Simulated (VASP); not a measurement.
A run of VASP 6.6.1 is set up as follows.

The input INCAR:

```
PREC     = Accurate       # precision mode
ENCUT    = 500            # plane-wave cutoff, eV
EDIFF    = 1E-6           # SCF threshold, eV
ISMEAR   = -1             # smearing method
SIGMA    = 0.01           # smearing width, eV
LREAL    = False          # projectors in reciprocal space
LASPH    = True           # aspherical terms in the spheres
NELM     = 120            # most SCF steps
ALGO     = Normal         # electronic algorithm
ISIF     = 2              # what is computed and relaxed
LWAVE    = False          # write WAVECAR
LCHARG   = True           # write CHGCAR
GGA      = CA             # functional
LELF     = True           # ELF
LVHAR    = True         
NBANDS   = 50             # bands
GGA_COMPAT= False
```

KPOINTS

```
Automatic mesh
0
Gamma
  2 2 2
```

File POSCAR:

```
Sn4TeSe3
1.0
    5.9811330382      0.0000000000      0.0000000000
    0.0000000000      5.9811330382      0.0000000000
    0.0000000000      0.0000000000      5.9811330382
Sn Se Te
4 3 1
Direct
    0.0000000000      0.0000000000      0.0000000000
    0.0000000000      0.5000000000      0.5000000000
    0.5000000000      0.0000000000      0.5000000000
    0.5000000000      0.5000000000      0.0000000000
    0.5000000000      0.5000000000      0.5000000000
    0.0000000000      0.0000000000      0.5000000000
    0.0000000000      0.5000000000      0.0000000000
    0.5000000000      0.0000000000      0.0000000000
```

Potentials or basis: VASP PAW LDA potentials, release 64 (Sn_d, Se, Te).

Command:

```console
$ cat potpaw_LDA.64/Sn_d/POTCAR potpaw_LDA.64/Se/POTCAR potpaw_LDA.64/Te/POTCAR > POTCAR
$ mpirun -np 1 vasp_std > vasp.out
```

(1) Predict the pressure.

(2) Estimate the band gap on the k mesh.

Answers

(1) 0.0 GPa.

(2) 0.01 eV.

Caveat: the k points lie up to 0.53 Å⁻¹ apart; semilocal functionals underestimate gaps, and a narrow one can read as zero; spin-orbit coupling is left out, which moves the levels of the heavy elements.

The LDA single point behind this (8 atoms in its input) needed 68 s on one MPI rank of Intel Xeon 8481C. The host was shared, so the time is rough.
